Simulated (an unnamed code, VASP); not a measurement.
## Two plane-wave programs on LaAgS2

```
CELL_PARAMETERS angstrom
2.13004 1.22978 5.81066
-2.13004 1.22978 5.81066
0.00000 -2.45955 5.81066
ATOMIC_POSITIONS crystal
Ag 0.00000 0.00000 0.00000
La 0.50000 0.50000 0.50000
S 0.25243 0.25243 0.25243
S 0.74757 0.74757 0.74757
```

Change from the starting cell: uniaxial z strain -2.0%.

Alike in both runs: task single point; functional r2SCAN; k mesh 8 × 8 × 8; no spin polarisation.

|  | VASP | unnamed code |
| --- | --- | --- |
| version | VASP 6.6.1 | unnamed code |
| potentials or method | VASP PAW PBE potentials, release 64 (Ag, La, S) | plane waves, PAW |
| plane-wave cutoff (eV) | 520 | 500 |
| occupations | gaussian, width 0.01 eV | fixed |
| valence electrons in the cell | 34 | 42 |

The unnamed code gave:

* gap on the k mesh at the Fermi level (eV): 2.56
* pressure (GPa): 1.1
* traceless stress, the component that is largest in VASP (GPa): 0.23
* rms of the force components (eV/Å): 0.000

**Question.** What did VASP give for the same quantities?

**Answer.** gap on the k mesh at the Fermi level (eV): 2.56; pressure (GPa): 0.9; traceless stress, the component that is largest in VASP (GPa): 0.26; rms of the force components (eV/Å): 0.004.

VASP's potentials were made for PBE, not for r2SCAN. Atom by atom the forces differ by 0.004 eV/Å (rms over components). VASP's potentials hold 34 valence electrons a cell and the unnamed code's 42, so a difference there can come from the potentials and not from the codes.

Spin-orbit coupling is off throughout.

Time and hardware:

|  | VASP | unnamed code |
| --- | --- | --- |
| wall time | not given | 9.8 s |
| run on | 1 core | 4 threads |
| processor | AMD EPYC 9R45 (Zen 5) | AMD EPYC (Zen 3) |
| launch command | `mpirun -np 1 vasp_std > vasp.out` | `dft run input.yaml --threads 4 --pin off --max-ram 4608MiB --backend cpu --events-out ev --progress --plain --runs-dir out` |

Each run was timed once on a shared host, so it is rough. A time includes anything else that the run computed. The unnamed code was a development build.
